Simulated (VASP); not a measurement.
# Hf7SiO15 (a cell with a defect) in VASP: a series of runs

Hf7SiO15 (a cell with a defect) is run at these levels: PBE; tasks: single point.

Everything below comes from runs of VASP 6.6.1. Logs are shortened: lines on timing, memory, paths and dates and some standing lists are left out, and cuts for length are marked.

## (1) The cell of the first run

The cell holds a defect, 23 atoms: a = 7.471 Å, b = 6.784 Å, c = 7.336 Å, α = 63.75°, β = 65.72°, γ = 61.72°.

## (2) Single point, PBE

Input file INCAR:

```
SYSTEM = Hf7SiO15
ALGO = Normal ; EDIFF = 1E-6
ENCUT = 520 ; GGA = PE
GGA_COMPAT = .FALSE. ; ISIF = 2
ISMEAR = -1 ; LASPH = .TRUE.
LCHARG = .FALSE. ; LREAL = .FALSE.
LWAVE = .FALSE. ; NBANDS = 99
NELM = 120 ; PREC = Accurate
SIGMA = 0.01
```

Input file KPOINTS:

```
Automatic mesh
0
Gamma
  2 2 2
  0.5 0.5 0.5
```

Input file POSCAR:

```
Hf7SiO15
1.0
   -0.8929106200      5.2124939800      5.2775973300
    4.2687115500      0.0000000000      5.2725637200
    5.1616221700      5.2124939800     -0.0050336100
Hf Si O
7 1 15
Direct
    0.4475903900      0.2617206600      0.0118744400
    0.9425848200      0.7776957500      0.5167536700
    0.0113594800      0.7732318600      0.9592786700
    0.5032113300      0.3143402600      0.4210582400
    0.0903447500      0.2052583300      0.4840598700
    0.5542938100      0.7392059000      0.9647084500
    0.9896043700      0.2246264700      0.0514745200
    0.4602920000      0.6929387100      0.5504081000
    0.1743139300      0.8289886100      0.5926740800
    0.6603385900      0.3384150700      0.0937967900
    0.0972065500      0.4069218400      0.1511118600
    0.6477609300      0.7665430700      0.6226485600
    0.3432977700      0.6499933000      0.9239870000
    0.8674376000      0.1506597500      0.4074609500
    0.4023861100      0.1149940000      0.3453790900
    0.9103641800      0.5859137800      0.8621152900
    0.3055207500      0.0383505800      0.0238132400
    0.0228813800      0.1292343900      0.8014102800
    0.5278092100      0.6421915600      0.3118274100
    0.1721906600      0.4595679900      0.4907555600
    0.6979171900      0.9690960600      0.9564717500
    0.4838327300      0.4022211000      0.6803545300
    0.9544550900      0.8698470400      0.2082098300
```

Potentials or basis: VASP PAW PBE potentials, release 64 (Hf_pv, Si, O).

On the command line:

```sh
$ cat potpaw_PBE.64/Hf_pv/POTCAR potpaw_PBE.64/Si/POTCAR potpaw_PBE.64/O/POTCAR > POTCAR
$ mpirun -np 1 vasp_std > vasp.out
```

OUTCAR:

```text
SYSTEM = Hf7SiO15
   EDIFF = 1E-6
   ENCUT = 520
   GGA = PE
   ISIF = 2
   ISMEAR = -1
   LASPH = .TRUE.
   LREAL = .FALSE.
   NELM = 120
   PREC = Accurate

 ion  position               nearest neighbor table
   1  0.448  0.262  0.012-  21 2.04  22 2.13  15 2.14  17 2.18  13 2.22  10 2.24  11 2.26   8 3.36
                             4 3.38   5 3.39   6 3.39   7 3.43   3 3.46   6 3.53
   2  0.943  0.778  0.517-  23 2.04  12 2.04  20 2.06  14 2.14   9 2.23  16 2.25   6 3.38   7 3.44
                             5 3.45   3 3.47   4 3.58   5 3.59   4 3.87
   3  0.011  0.773  0.959-  23 2.03  21 2.08  13 2.15  11 2.17  18 2.20  16 2.20   9 2.39   7 3.34
                             1 3.46   8 3.46   5 3.46   2 3.47   6 3.51   7 3.55
   4  0.503  0.314  0.421-  19 2.08  20 2.11  15 2.16  10 2.16  22 2.17  14 2.38   8 2.95   5 3.31
                             6 3.33   1 3.38   7 3.49   2 3.58   2 3.87
   5  0.090  0.205  0.484-  15 2.02  18 2.04  20 2.11   9 2.15  14 2.18  11 2.20   8 3.23   4 3.31
                             1 3.39   2 3.45   3 3.46   7 3.49   2 3.59
   6  0.554  0.739  0.965-  17 2.07  13 2.10  21 2.24  12 2.26  16 2.27  19 2.28  10 2.28   4 3.33
                             2 3.38   1 3.39   7 3.49   3 3.51   1 3.53
   7  0.990  0.225  0.051-  17 2.05  18 2.09  10 2.13  16 2.14  11 2.22  23 2.26  14 2.28   3 3.34
                             1 3.43   2 3.44   6 3.49   5 3.49   4 3.49   3 3.55
   8  0.460  0.693  0.550-  22 1.73  19 1.75   9 1.83  12 2.00  13 2.43  15 2.49   4 2.95   5 3.23
                             1 3.36   3 3.46
   9  0.174  0.829  0.593-   8 1.83   5 2.15   2 2.23   3 2.39
  10  0.660  0.338  0.094-   7 2.13   4 2.16   1 2.24   6 2.28
  11  0.097  0.407  0.151-   3 2.17   5 2.20   7 2.22   1 2.26
  12  0.648  0.767  0.623-   8 2.00   2 2.04   6 2.26
  13  0.343  0.650  0.924-   6 2.10   3 2.15   1 2.22   8 2.43
  14  0.867  0.151  0.407-   2 2.14   5 2.18   7 2.28   4 2.38
  15  0.402  0.115  0.345-   5 2.02   1 2.14   4 2.16   8 2.49
  16  0.910  0.586  0.862-   7 2.14   3 2.20   2 2.25   6 2.27
  17  0.306  0.038  0.024-   7 2.05   6 2.07   1 2.18
  18  0.023  0.129  0.801-   5 2.04   7 2.09   3 2.20
  19  0.528  0.642  0.312-   8 1.75   4 2.08   6 2.28
  20  0.172  0.460  0.491-   2 2.06   4 2.11   5 2.11
  21  0.698  0.969  0.956-   1 2.04   3 2.08   6 2.24
  22  0.484  0.402  0.680-   8 1.73   1 2.13   4 2.17
  23  0.954  0.870  0.208-   3 2.03   2 2.04   7 2.26

  LATTYP: Found a base centered monoclinic cell.
 ALAT       =    10.3232492488
 B/A-ratio  =     1.0098552993
 C/A-ratio  =     0.6571515129
 COS(beta)  =    -0.6284796796

  Lattice vectors:

 A1 = (  -5.1616221700,   5.2124939800,   0.0050336100)
 A2 = (  -5.1616221700,  -5.2124939800,   0.0050336100)
 A3 = (   4.2687115500,   0.0000000000,   5.2725637200)

Analysis of symmetry for initial positions (statically):
=====================================================================
 Subroutine PRICEL returns:
 Original cell was already a primitive cell.

 Routine SETGRP: Setting up the symmetry group for a
 base centered monoclinic supercell.

 Subroutine GETGRP returns: Found  1 space group operations
 (whereof  1 operations were pure point group operations)
 out of a pool of  4 trial point group operations.

The static configuration has the point symmetry C_1 .

Analysis of symmetry for dynamics (positions and initial velocities):
=====================================================================
 Subroutine PRICEL returns:
 Original cell was already a primitive cell.

 Routine SETGRP: Setting up the symmetry group for a
 base centered monoclinic supercell.

 Subroutine GETGRP returns: Found  1 space group operations
 (whereof  1 operations were pure point group operations)
 out of a pool of  4 trial point group operations.

The dynamic configuration has the point symmetry C_1 .

 Subroutine INISYM returns: Found  1 space group operations
 (whereof  1 operations are pure point group operations),
 and found     1 'primitive' translations

----------------------------------------------------------------------------------------

                                     Primitive cell

  volume of cell :     283.9399

  direct lattice vectors                    reciprocal lattice vectors
    -0.892910620  5.212493980  5.277597330    -0.096792351  0.095923372  0.078363895
     4.268711550  0.000000000  5.272563720     0.096977163 -0.095923372  0.111147536
     5.161622170  5.212493980 -0.005033610     0.096792351  0.095923372 -0.078363895

  length of vectors
     7.471306207  6.783938862  7.335697803     0.157197177  0.175953511  0.157197177

  position of ions in fractional coordinates (direct lattice)
     0.447590390  0.261720660  0.011874440
     0.942584820  0.777695750  0.516753670
     0.011359480  0.773231860  0.959278670
     0.503211330  0.314340260  0.421058240
     0.090344750  0.205258330  0.484059870
     0.554293810  0.739205900  0.964708450
[... 15 lines left out ...]
     0.483832730  0.402221100  0.680354530
     0.954455090  0.869847040  0.208209830

  ion indices of the primitive-cell ions
   primitive index   ion index
                 1           1
                 2           2
                 3           3
                 4           4
                 5           5
                 6           6
[... 15 lines left out ...]
                22          22
                23          23

----------------------------------------------------------------------------------------

 KPOINTS: Automatic mesh

Automatic generation of k-mesh.
 Grid dimensions read from file:
 generate k-points for:    2    2    2

 Generating k-lattice:

  Cartesian coordinates                     Fractional coordinates (reciprocal lattice)
    -0.048396176  0.047961686  0.039181947     0.500000000  0.000000000  0.000000000
     0.048488581 -0.047961686  0.055573768     0.000000000  0.500000000 -0.000000000
     0.048396176  0.047961686 -0.039181947     0.000000000 -0.000000000  0.500000000

  Length of vectors
     0.078598589  0.087976756  0.078598589

  Shift w.r.t. Gamma in fractional coordinates (k-lattice)
     0.500000000  0.500000000  0.500000000

 Subroutine IBZKPT returns following result:
 ===========================================

 Found      8 irreducible k-points:

 Following reciprocal coordinates:
            Coordinates               Weight
  0.250000  0.250000  0.250000      2.000000
 -0.000000 -0.250000 -0.000000      2.000000
 -0.250000  0.250000  0.250000      2.000000
 -0.000000 -0.250000  0.500000      2.000000
  0.250000 -0.250000  0.250000      2.000000
  0.500000  0.250000  0.500000      2.000000
 -0.250000 -0.250000  0.250000      2.000000
  0.500000  0.250000 -0.000000      2.000000
   k-points           NKPTS =      8   k-points in BZ     NKDIM =      8   number of bands    NBANDS=     99
   number of dos      NEDOS =    301   number of ions     NIONS =     23
   total plane-waves  NPLWV = 156800
   dimension x,y,z NGX =    56 NGY =   50 NGZ =   56
   dimension x,y,z NGXF=   112 NGYF=  100 NGZF=  112
   ions per type =               7   1  15
   NGX,Y,Z   is equivalent  to a cutoff of  12.46, 12.25, 12.69 a.u.
   NGXF,Y,Z  is equivalent  to a cutoff of  24.92, 24.51, 25.38 a.u.
 SYSTEM =  Hf7SiO15
   PREC   = accura    normal or accurate (medium, high low for compatibility)
   ISTART =      0    job   : 0-new  1-cont  2-samecut
   ICHARG =      2    charge: 1-file 2-atom 10-const
   ISPIN  =      1    spin polarized calculation?
   LNONCOLLINEAR =      F non collinear calculations
   LSORBIT =      F    spin-orbit coupling
   LASPH  =      T    aspherical Exc in radial PAW
   ENCUT  =  520.0 eV  38.22 Ry    6.18 a.u.  13.89 12.61 13.64*2*pi/ulx,y,z
   NELM   =    120;   NELMIN=  2; NELMDL= -5     # of ELM steps
   EDIFF  = 0.1E-05   stopping-criterion for ELM
   LREAL  =      F    real-space projection
[... 7 lines left out ...]
   TEBEG  =    0.0;   TEEND  =   0.0 temperature during run
   PSTRESS=    0.0 pullay stress
   NELECT =     164.0000    total number of electrons
   NUPDOWN=      -1.0000    fix difference up-down
   EMIN   =  10.00;   EMAX   =-10.00  energy-range for DOS
   EFERMI =   0.00;   METHOD = LEGACY
   ISMEAR =    -1;   SIGMA  =   0.01  broadening in eV -4-tet -1-fermi 0-gaus
   EFERMI_NEDOS =   21; number of points for ismear=-14 and -15
   IALGO  =     38    algorithm
   IMIX   =      4    mixing-type and parameters
     AMIX     =   0.40;   BMIX     =  1.00
     AMIX_MAG =   1.60;   BMIX_MAG =  1.00
  volume/ion in A,a.u.               =      12.35        83.31
  Fermi-wavevector in a.u.,A,eV,Ry     =   1.363371  2.576397 25.290237  1.858780
  Thomas-Fermi vector in A             =   2.489780
   LORBIT       =      0    0 simple, 1 ext, 2 COOP (PROOUT), +10 PAW based schemes
   GGA     = PE    functional components
   LHFCALC =     F    Hartree Fock is set to
   AEXX    =    0.0000 exact exchange contribution
   IVDW    =     0    specifies the selected vdW correction
   LEPSILON=     F    determine dielectric tensor
   LRPA    =     F    only Hartree local field effects (RPA)
 non-spin polarized calculation
  energy-cutoff  :      520.00
  volume of cell :      283.94
 maximum number of plane-waves:      7658
   NGX = 27   NGY = 25   NGZ = 27

 number of electron     163.9999989 magnetization

 Free energy of the ion-electron system (eV)
  ---------------------------------------------------
  ext. energy  EPLUGINS =         0.00000000
  ---------------------------------------------------
  free energy    TOTEN  =      -222.13349870 eV

  energy without entropy =     -222.13349859  energy(sigma->0) =     -222.13349865

 E-fermi :   6.4941     XC(G=0): -10.9852

 val. band max:        6.3542409350   @ k =  -0.0000  -0.2500   0.5000
 cond. band min:       6.6278222996   @ k =   0.5000   0.2500   0.5000
 fundamental gap:      0.2735813646
 Fermi energy:         6.4941173185

 k-point     1 :       0.2500    0.2500    0.2500
  band No.  band energies     occupation
      1     -26.9399      2.00000
      2     -26.8818      2.00000
      3     -26.8269      2.00000
      4     -26.8003      2.00000
      5     -26.7272      2.00000
      6     -26.6884      2.00000
[... 765 lines left out ...]
     93       8.5189      0.00000
     94       8.6687      0.00000
 [bands above 94 left out]

------------------------ aborting loop because EDIFF is reached ----------------------------------------

  FORCE on cell =-STRESS in cart. coord.  units (eV):
  Direction    XX          YY          ZZ          XY          YZ          ZX
  --------------------------------------------------------------------------------------
  -------------------------------------------------------------------------------------
  Total       -5.1416824     -7.0706000     -7.8480410     -3.5235135     -1.6304514     -0.6295540
  in kB      -29.0127879    -39.8970226    -44.2838615    -19.8820038     -9.2000900     -3.5523621
  external PRESSURE =     -37.7312240 kB  Pullay stress =       0.0000000 kB

 VOLUME and BASIS-vectors are now :
 -----------------------------------------------------------------------------
  energy-cutoff  :      520.00
  volume of cell :      283.94
      direct lattice vectors                 reciprocal lattice vectors
    -0.892910620  5.212493980  5.277597330    -0.096792351  0.095923372  0.078363895
     4.268711550  0.000000000  5.272563720     0.096977163 -0.095923372  0.111147536
     5.161622170  5.212493980 -0.005033610     0.096792351  0.095923372 -0.078363895

 POSITION                                       TOTAL-FORCE (eV/Angst)
 -----------------------------------------------------------------------------------
      0.77884      2.39496      3.74208         0.044398      0.103520      0.166481
      5.14540      7.60679      9.07243        -0.161708      0.193557      0.009736
      8.24199      5.05945      4.13204        -0.011234     -0.047003      0.338044
      3.06585      4.81775      4.31101         0.053975      0.092767      0.158673
      3.29405      2.99408      1.55660        -0.074646     -0.228402      0.096070
      7.63998      7.91779      6.81799        -0.271181      0.222415      0.070229
[... 15 lines left out ...]
      4.79668      6.06832      4.67079        -0.324452      0.101389     -0.366083
      3.93558      6.06038      9.62251         0.013602      0.115788      0.229673
 -----------------------------------------------------------------------------------
    total drift:                               -0.000726      0.000993      0.000058

  FREE ENERGIE OF THE ION-ELECTRON SYSTEM (eV)
  ---------------------------------------------------
  free  energy   TOTEN  =      -222.1334987050 eV

  energy  without entropy=     -222.1334985875  energy(sigma->0) =     -222.13349865
```

It took 6.7 min on 1 thread of Oxide Virtual Turin-like, shared host; peak memory 0.45 GiB.

Results:

| Property | Result |
| --- | --- |
| Free energy | -222.1335 eV |
| Pressure | -3.8 GPa |
| Largest force | 0.628 eV/Å |
| Band gap on the k mesh | 0.27 eV |

Forces on the atoms (eV/Å):
```
Hf   0.044  0.104  0.166
Hf  -0.162  0.194  0.010
Hf  -0.011 -0.047  0.338
Hf   0.054  0.093  0.159
Hf  -0.075 -0.228  0.096
Hf  -0.271  0.222  0.070
Hf   0.072 -0.061 -0.383
Si  -0.075 -0.012  0.088
O    0.196  0.012  0.071
O    0.357 -0.325  0.057
O   -0.036 -0.070 -0.107
O    0.401  0.276  0.222
O    0.077  0.095 -0.074
O    0.137 -0.125 -0.246
O    0.065  0.154 -0.194
O    0.079  0.059  0.028
O   -0.128 -0.040  0.438
O   -0.052  0.085 -0.126
O   -0.419 -0.366 -0.292
O    0.115  0.035  0.196
O   -0.058 -0.269 -0.380
O   -0.324  0.101 -0.366
O    0.014  0.116  0.230
```

Caveat: the k points lie up to 0.55 Å⁻¹ apart; spin-orbit coupling is left out, which moves the levels of the heavy elements.

(Part 1 of 2 ends here.)
